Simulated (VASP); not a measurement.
Input of a VASP 6.6.1 run:

File INCAR:

```
ALGO     = Normal         # electronic algorithm
EDIFF    = 1E-6           # SCF threshold, eV
ENCUT    = 520            # plane-wave cutoff, eV
GGA      = PS             # functional
ISIF     = 2              # what is computed and relaxed
ISMEAR   = 0              # smearing method
LASPH    = True           # aspherical terms in the spheres
LCHARG   = True           # write CHGCAR
LELF     = True           # ELF
LREAL    = False          # projectors in reciprocal space
LVHAR    = True         
LWAVE    = False          # write WAVECAR
NBANDS   = 16             # bands
NELM     = 60             # most SCF steps
PREC     = Accurate       # precision mode
SIGMA    = 0.1            # smearing width, eV
```

The input KPOINTS:

```
k-points
0
Gamma
  12 12 8
```

File POSCAR:

```
Te
1.0
    4.3186178114      0.0000000000      0.0000000000
   -2.1593089057      3.7400327339      0.0000000000
    0.0000000000      0.0000000000      5.9511784425
Te
3
Direct
    0.2841784077      0.0000000000      0.3333333333
    0.0000000000      0.2841784077      0.6666666667
    0.7158215923      0.7158215923      0.0000000000
```

Potentials or basis: VASP PAW PBE potentials, release 64 (Te).

Run with:

```bash
$ cat potpaw_PBE.64/Te/POTCAR > POTCAR
$ mpirun -np 1 vasp_std > vasp.out
```

What does it give for the band gap on the k mesh?

Zero (filled and empty bands touch).

Estimate the pressure.

0.1 GPa.

Predict the largest force.

0.015 eV/Å.

Forces in eV/Å, atoms in the order of the input:
```
Te   0.015  0.000  0.000
Te  -0.008  0.013  0.000
Te  -0.008 -0.013  0.000
```

Caveat: the PAW data sets were made with another functional, which shifts forces and pressure a little; spin-orbit coupling is left out, which moves the levels of the heavy elements.

Cost: the PBEsol single point behind this (3 atoms in its input) took 66 s (wall time) on one MPI rank of Intel Xeon 6975P-C (Granite Rapids). The host was shared, so the time is rough.
